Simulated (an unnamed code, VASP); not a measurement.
Al4CoRu3 in VASP and in the unnamed code

```
CELL_PARAMETERS angstrom
-2.97491 2.97491 2.97491
2.97491 -2.97491 2.97491
2.97491 2.97491 -2.97491
ATOMIC_POSITIONS crystal
Al 0.00000 0.50000 0.00000
Al 0.50000 0.50000 0.50000
Al 0.00000 0.00000 0.50000
Al 0.50000 0.00000 0.00000
Co 0.00000 0.00000 0.00000
Ru 0.50000 0.00000 0.50000
Ru 0.50000 0.50000 0.00000
Ru 0.00000 0.50000 0.50000
```

Alike in both runs: functional PBE; k mesh 4 × 4 × 4; occupations gaussian, width 0.1 eV; collinear spin.

The unnamed code relaxed the structure, and its values are those at the end. VASP's run is a single point on that final structure, the one shown.

```csv
,VASP,unnamed code
version,VASP 6.6.1,unnamed code
potentials or method,"VASP PAW PBE potentials, release 64 (Al, Co, Ru_pv)","scalar-relativistic, plane waves, PAW"
plane-wave cutoff (eV),520,420
valence electrons in the cell,63,77
```

```csv
,VASP,unnamed code,unnamed code less VASP
gap on the k mesh at the Fermi level (eV),none,none,-
pressure (GPa),-0.1,0.0,+0.03
net moment per atom (μB),0.06,0.07,+0.004
size of the moment on the site where the two differ most (μB),0.23,0.25,+0.018
```

Site moments also hang on the region over which each program counts them. A gap of «none» marks a metal or a gap that the smearing closes. The functional is the same, so the differences come from potentials, cutoffs and numerics. VASP's potentials hold 63 valence electrons a cell and the unnamed code's 77, so a difference there can come from the potentials and not from the codes.

The k mesh is coarse, so the values compare programs but aren't converged.

Run times:

|  | VASP | unnamed code |
| --- | --- | --- |
| wall time | not given | 22 s |
| run on | 1 core | 1 thread |
| processor | Intel Xeon Platinum 8259CL (Skylake/Cascade Lake) | Intel Xeon 6975P-C (Granite Rapids) |
| launch command | `mpirun -np 1 vasp_std > vasp.out` | `dft run input.yaml --threads 1 --pin off --max-ram 2560MiB --backend cpu --events-out ev --progress --plain --runs-dir out` |

Each run was timed once on a host shared with other jobs, which can slow it. The unnamed code's time covers its whole relaxation, of 5 steps. The unnamed code was a development build. These times show the scale of the cost.
